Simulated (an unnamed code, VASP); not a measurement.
**One calculation of BN, two programs**

```
B N
1.0
     1.80260   -1.80260    0.00000
     1.80260    0.00000   -1.80260
     7.21041    7.21041    7.21041
B N
6 6
Cartesian
  3.6052 1.8026 1.8026
  3.6052 0.0000 0.0000
  3.6052 3.6052 3.6052
  7.2104 5.4078 5.4078
  7.2104 3.6052 3.6052
  1.8026 0.0000 -1.8026
  6.3091 2.7039 2.7039
  6.3091 0.9013 0.9013
  6.3091 4.5065 4.5065
  2.7039 -0.9013 -0.9013
  6.3091 6.3091 6.3091
  2.7039 0.9013 0.9013
```

Alike in both runs: task single point; functional PBEsol; k mesh 10 × 10 × 2; occupations gaussian, width 0.05 eV; no spin polarisation.

```csv
,VASP,unnamed code
version,VASP 6.6.1,unnamed code
potentials or method,"VASP PAW PBE potentials, release 64 (B, N)","scalar-relativistic, plane waves, PAW"
plane-wave cutoff (eV),600,520
valence electrons in the cell,48,48
```

VASP gave:

| Quantity | Value |
| --- | --- |
| gap on the k mesh at the Fermi level (eV) | 4.29 |
| least direct gap on the mesh (eV) | 6.25 |
| pressure (GPa) | 0.5 |

Question: What did the unnamed code give for the same quantities?

Answer: gap on the k mesh at the Fermi level (eV): 4.29; least direct gap on the mesh (eV): 6.26; pressure (GPa): 0.0.

VASP's potentials were made for PBE, not for PBEsol, and the unnamed code warns of the same on its side.

Cost of the runs:

|  | VASP | unnamed code |
| --- | --- | --- |
| wall time | not given | 8.4 s |
| run on | 1 core | 2 threads |
| processor | Intel Xeon 8259CL | Arm Neoverse N1 |
| launch command | `mpirun -np 1 vasp_std > vasp.out` | `dft run input.yaml --threads 2 --pin off --max-ram 4096MiB --backend cpu --events-out ev --progress --plain --runs-dir out` |

Each time is that of a single run on a shared host, so it is rough. A run may also have computed things that aren't shown. The unnamed code was a development build.
